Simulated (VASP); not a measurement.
Write the native input for VASP 6.6.1 that does the following.

```
Task                   : single point
Functional             : PBE
Dispersion             : D3(BJ)
Potentials or basis    : VASP PAW PBE potentials, release 64 (Sn_d, O)
Cutoff                 : 520 eV
k mesh                 : 12 × 12 × 10
Occupations            : gaussian, width 0.15 eV
Spin                   : no spin polarisation
Dipole correction      : no
Further INCAR settings : ALGO = Normal; EDIFF = 1e-07; NBANDS = 28
```

The structure of SnO lies in POSCAR:

```
SnO
1.0
    3.8020000000      0.0000000000      0.0000000000
    0.0000000000      3.8020000000      0.0000000000
    0.0000000000      0.0000000000      4.8360000000
Sn O
2 2
Direct
    0.0000000000      0.5039452920      0.2385000000
    0.5000000000     -0.0039452920      0.7615000000
    0.0000000000      0.0007138422      0.0000000000
    0.5000000000      0.4992861578      0.0000000000
```

This cell differs from its parent crystal: atoms displaced along a vibrational mode.

These files were run (other wordings do the same):

INCAR

```
PREC = Accurate
ENCUT = 520
EDIFF = 1E-7
ISMEAR = 0
SIGMA = 0.15
LREAL = F
LASPH = T
NELM = 80
ALGO = Normal
ISIF = 2
LWAVE = F
LCHARG = F
GGA = PE
IVDW = 12
NBANDS = 28
```

KPOINTS

```
regular mesh
0
Gamma
  12 12 10
```

Potentials or basis: VASP PAW PBE potentials, release 64 (Sn_d, O).

Launch:

```sh
$ cat potpaw_PBE.64/Sn_d/POTCAR potpaw_PBE.64/O/POTCAR > POTCAR
$ mpirun -np 1 vasp_std > vasp.out
```

Results of the run:

The pressure is 2.3 GPa and the largest force is 0.463 eV/Å. The band gap on the k mesh is 0.03 eV (least direct gap 1.96 eV) and the dispersion energy per atom is -0.235 eV.

Caveat: the cell differs from its parent crystal (atoms displaced along a vibrational mode); the smearing spreads over this small gap; semilocal functionals underestimate gaps, and a narrow one can read as zero; spin-orbit coupling is left out, which moves the levels of the heavy elements.

It took 5.8 min on 1 thread of Intel(R) Xeon(R) 6975P-C (Granite Rapids) (shared host), peak memory 0.71 GiB.
